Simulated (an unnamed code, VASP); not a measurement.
**One calculation of HfTe4, two programs**

File INCAR:

```
PREC = Accurate ; ENCUT = 500
EDIFF = 1E-7 ; ISMEAR = 0
SIGMA = 0.1 ; LREAL = F
LASPH = T ; NELM = 120
ALGO = Normal ; ISIF = 3
LWAVE = F ; LCHARG = F
GGA = PE ; IBRION = 2
NSW = 90 ; EDIFFG = -0.04
GGA_COMPAT = F ; NELMIN = 4
```

KPOINTS

```
Automatic mesh
0
Gamma
  4 4 4
```

The input POSCAR:

```
HfTe4
1.0
    5.2825585300      0.0000000000      0.0000000000
    0.0000000000      5.2825585300      0.0000000000
    0.0000000000      0.0000000000      5.2825585300
Hf Te
1 4
Direct
    0.0000000000      0.0000000000      0.0000000000
    0.5000000000      0.5000000000      0.5000000000
    0.0000000000      0.5000000000      0.5000000000
    0.5000000000      0.0000000000      0.5000000000
    0.5000000000      0.5000000000      0.0000000000
```

Input for the unnamed code:

```yaml
crystal:
  lattice:
    - [5.28255853, 0.0, 0.0]
    - [0.0, 5.28255853, 0.0]
    - [0.0, 0.0, 5.28255853]
  atoms:
    - { symbol: Hf, position: [0.0, 0.0, 0.0] }
    - { symbol: Te, position: [0.5, 0.5, 0.5] }
    - { symbol: Te, position: [0.0, 0.5, 0.5] }
    - { symbol: Te, position: [0.5, 0.0, 0.5] }
    - { symbol: Te, position: [0.5, 0.5, 0.0] }
basis:
  ecutwfc: 420
kpoints:
  mp_grid: { grid: [4, 4, 4] }
hamiltonian:
  xc: pbe
scf:
  occupations: { method: gaussian, width: 0.1 }
  lower_state_search: "off"
output:
  forces: true
  stress: true
  eigenvalues: true
relax:
  adjacent_minimum: "off"
  f_tol: 0.04
  max_steps: 70
  cell: { stress_tol: 0.4 }
```

Change from the starting cell: species swapped into the Mn4N type (Pm-3m, No. 221).

Alike in both runs: task relaxation of cell and atoms; functional PBE; k mesh 4 × 4 × 4; occupations gaussian, width 0.1 eV; no spin polarisation.

|  | VASP | unnamed code |
| --- | --- | --- |
| version | VASP 6.6.1 | unnamed code |
| potentials or method | VASP PAW PBE potentials, release 64 (Hf_pv, Te), cutoff 500 eV | scalar-relativistic, plane waves, PAW |
| valence electrons in the cell | 34 | 90 |

```tsv
	VASP	unnamed code	unnamed code less VASP
gap on the k mesh at the Fermi level, each at its own relaxed structure (eV)	none	none	-
relaxed volume (Å³/atom)	35.78	35.82	+0.043
relaxed cell length with the largest relative difference (Å)	5.635	5.637	+0.0023
```

A gap of «none» marks a metal or a gap that the smearing closes. VASP's potentials hold 34 valence electrons a cell and the unnamed code's 90, so a difference there can come from the potentials and not from the codes.

Spin-orbit coupling is off throughout. Noted on VASP's run: the volume moved by over 15 %.

How long it took:

|  | unnamed code | VASP |
| --- | --- | --- |
| wall time | 35 s | not given |
| run on | 1 thread | 1 core |
| processor | Intel Xeon at 2.7 GHz | Intel Xeon Platinum 8259CL (Skylake/Cascade Lake) |
| launch command | `dft run input.yaml --threads 1 --pin off --max-ram 2560MiB --backend cpu --events-out ev --progress --plain --runs-dir out` | `mpirun -np 1 vasp_std > vasp.out` |

Each time is that of a single run on a host shared with other jobs, which can slow it. The unnamed code's time covers its whole relaxation, of 5 steps. The unnamed code was a development build.
